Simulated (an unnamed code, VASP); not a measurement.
## One calculation of Al3Cu2, two programs

```
Al Cu
1.0
     0.00000    2.17159   10.85793
     1.53554    0.00000   10.85793
     1.53554    2.17159    0.00000
Al Cu
3 2
Direct
  0.10000 0.10000 0.90000
  0.90000 0.90000 0.10000
  0.50000 0.50000 0.50000
  0.70000 0.70000 0.30000
  0.30000 0.30000 0.70000
```

Alike in both runs: task single point; functional PBE; k mesh 8 × 8 × 8; occupations gaussian, width 0.1 eV; no spin polarisation.

|  | VASP | unnamed code |
| --- | --- | --- |
| version | VASP 6.6.1 | unnamed code |
| potentials or method | VASP PAW PBE potentials, release 64 (Al, Cu), cutoff 520 eV | scalar-relativistic, plane waves, PAW |
| valence electrons in the cell | 31 | 47 |

|  | VASP | unnamed code | unnamed code less VASP |
| --- | --- | --- | --- |
| gap on the k mesh at the Fermi level (eV) | none | none | - |
| pressure (GPa) | 0.7 | 1.0 | +0.20 |
| traceless stress, the component that is largest in VASP (GPa) | 1.94 | 1.99 | +0.050 |
| rms of the force components (eV/Å) | 0.469 | 0.475 | +0.0064 |

Atom by atom the forces differ by 0.006 eV/Å (rms over components). A gap of «none» marks a metal or a gap that the smearing closes. With one functional, cell and mesh, what is left measures potentials, basis and numerics. VASP's potentials hold 31 valence electrons a cell and the unnamed code's 47, so a difference there can come from the potentials and not from the codes.

How long it took:

- unnamed code: 11 s of wall time on 1 thread of an Intel Xeon Platinum 8259CL (Skylake/Cascade Lake), started by `dft run input.yaml --threads 1 --pin off --max-ram 2560MiB --backend cpu --events-out ev --progress --plain --runs-dir out`.

Each run was timed once on a shared host, so it is rough. A run may also have computed things that aren't shown. The unnamed code was a development build. These times show the scale of the cost.
